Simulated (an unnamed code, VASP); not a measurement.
## Hf in VASP and in the unnamed code

Contents of INCAR:

```
SYSTEM = Hf
PREC = Accurate
ENCUT = 500
EDIFF = 1E-6
ISMEAR = 1
SIGMA = 0.1
LREAL = .False.
LASPH = .True.
NELM = 120
ALGO = Normal
ISIF = 2
LWAVE = .False.
LCHARG = .False.
GGA = RE
NBANDS = 11
GGA_COMPAT = .False.
```

Contents of KPOINTS:

```
regular mesh
0
Gamma
  16 16 16
  0 0 0
```

Contents of POSCAR:

```
Hf
1.0
   -1.8269597000      1.8269597000      1.8269597000
    1.8269597000     -1.8269597000      1.8269597000
    1.8269597000      1.8269597000     -1.8269597000
Hf
1
Direct
    0.0000000000      0.0000000000      0.0000000000
```

Input for the unnamed code:

```yaml
crystal:
  lattice:
    - [-1.8269597, 1.8269597, 1.8269597]
    - [1.8269597, -1.8269597, 1.8269597]
    - [1.8269597, 1.8269597, -1.8269597]
  atoms:
    - { symbol: Hf, position: [0.0, 0.0, 0.0] }
kpoints:
  mp_grid: { grid: [16, 16, 16] }
hamiltonian:
  xc: revpbe
scf:
  occupations: { method: cold, width: 0.1 }
output:
  forces: true
  eigenvalues: true
  stress: true
```

Alike in both runs: task single point; functional revPBE; k mesh 16 × 16 × 16; no spin polarisation.

|  | VASP | unnamed code |
| --- | --- | --- |
| version | VASP 6.6.1 | unnamed code |
| potentials or method | VASP PAW PBE potentials, release 64 (Hf_pv) | scalar-relativistic, plane waves, PAW |
| plane-wave cutoff (eV) | 500 | 420 |
| occupations | methfessel-paxton of order 1, width 0.1 eV | cold, width 0.1 eV |
| valence electrons in the cell | 10 | 26 |

```tsv
	VASP	unnamed code	unnamed code less VASP
gap on the k mesh at the Fermi level (eV)	none	none	-
pressure (GPa)	-6.5	-6.0	+0.43
```

VASP's potentials were made for PBE, not for revPBE. A gap of «none» marks a metal or a gap that the smearing closes. VASP's potentials hold 10 valence electrons a cell and the unnamed code's 26, so a difference there can come from the potentials and not from the codes.

Spin-orbit coupling is off throughout.

Run times:

- unnamed code: 1.8 s of wall time on 1 thread (processor not recorded), started by `dft run input.yaml --threads 1 --pin off --max-ram 1331MiB --backend cpu --events-out ev --progress --plain --runs-dir out`.

Each run was timed once on a shared host, so it is rough. A run may also have computed things that aren't shown. The unnamed code was a development build.
